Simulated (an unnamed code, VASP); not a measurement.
## GaP2: VASP beside the unnamed code

```
Ga P
1.0
     2.50519    0.00000    0.00000
     0.00000    2.50519    0.00000
     0.00000    0.00000    8.03083
Ga P
1 2
Direct
  0.00000 0.00000 0.00000
  0.00000 0.00000 0.65611
  0.00000 0.00000 0.34389
```

Alike in both runs: functional PBE; k mesh 6 × 6 × 3; occupations gaussian, width 0.2 eV; no spin polarisation.

The unnamed code relaxed the structure, and its values are those at the end. VASP's run is a single point on that final structure, the one shown.

```csv
,VASP,unnamed code
version,VASP 6.6.1,unnamed code
potentials or method,"VASP PAW PBE potentials, release 64 (Ga_d, P)","scalar-relativistic, plane waves, PAW"
plane-wave cutoff (eV),500,420
valence electrons in the cell,23,23
```

The unnamed code gave:

* gap on the k mesh at the Fermi level (eV): none
* pressure (GPa): -0.1
* rms of the force components (eV/Å): 0.017

What did VASP give for the same quantities?

gap on the k mesh at the Fermi level (eV): none; pressure (GPa): -0.1; rms of the force components (eV/Å): 0.024.

A gap of «none» marks a metal or a gap that the smearing closes.

The k mesh is coarse, so the values compare programs but aren't converged.

Run times:

- unnamed code: 14 s of wall time on 1 thread of an Intel Xeon 6975P-C (Granite Rapids), started by `dft run input.yaml --threads 1 --pin off --max-ram 2560MiB --backend cpu --events-out ev --progress --plain --runs-dir out`.

Each time is that of a single run on a host shared with other jobs, which can slow it. The unnamed code's time covers its whole relaxation, of 14 steps. The unnamed code was a development build.
